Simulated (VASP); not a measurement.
Crystal: In.

```
CELL_PARAMETERS angstrom
0.00000 2.33840 2.58260
2.11491 0.00000 2.58260
2.11491 2.33840 0.00000
ATOMIC_POSITIONS crystal
In 0.00000 0.00000 0.00000
```

- Program: VASP 6.6.1
- Task: relaxation of cell and atoms
- Functional: PBEsol
- Potentials or basis: VASP PAW PBE potentials, release 64 (In_d)
- Cutoff: 600 eV
- k mesh: 20 × 20 × 20
- Occupations: gaussian, width 0.1 eV
- Spin: no spin polarisation

At the start: pressure 0.1 GPa; volume 25.54 Å³/atom.

Where does the relaxation end?

Over 19 steps the energy falls by 6.4 meV/atom; space group Fmmm (No. 69, to 0.1 Å) before and after.

Step by step:
| step | energy change (eV) | largest force (eV/Å) | pressure (GPa) | volume (Å³) |
| --- | --- | --- | --- | --- |
| 1 | 0.0000 | 0.0000 | 0.12 | 25.54 |
| 2 | -0.0010 | 0.0000 | -0.01 | 25.61 |
| 3 | -0.0032 | 0.0000 | -0.36 | 25.82 |
| 4 | -0.0041 | 0.0000 | -1.06 | 26.20 |
| 5 | -0.0044 | 0.0000 | -0.82 | 26.05 |
| 6 | -0.0051 | 0.0000 | -0.69 | 25.97 |
| 7 | -0.0062 | 0.0000 | -0.28 | 25.72 |
| 8 | -0.0062 | 0.0000 | -0.15 | 25.66 |
| 9 | -0.0062 | 0.0000 | -0.18 | 25.67 |
| 10 | -0.0063 | 0.0000 | -0.12 | 25.64 |
| 11 | -0.0063 | 0.0000 | -0.03 | 25.58 |
| 12 | -0.0063 | 0.0000 | 0.12 | 25.48 |
| 13 | -0.0063 | 0.0000 | -0.01 | 25.55 |
| 14 | -0.0063 | 0.0000 | 0.04 | 25.53 |
| 15 | -0.0063 | 0.0000 | 0.03 | 25.54 |
| 16 | -0.0063 | 0.0000 | 0.02 | 25.54 |
| 17 | -0.0063 | 0.0000 | 0.01 | 25.55 |
| 18 | -0.0064 | 0.0000 | -0.03 | 25.57 |
| 19 | -0.0064 | 0.0000 | 0.00 | 25.55 |

Final structure:
```
In
1.0
     0.00000    2.33173    2.45719
     2.22978    0.00000    2.45719
     2.22978    2.33173    0.00000
In
1
Direct
  0.00000 0.00000 0.00000
```

Caveat: the PAW data sets were made with another functional, which shifts forces and pressure a little.

The PBEsol cell relaxation behind this took 28 min (wall time) on one MPI rank of AMD EPYC 9R45 (Zen 5). Command: `mpirun -np 1 vasp_std > vasp.out`. The host was shared, so the time is rough.
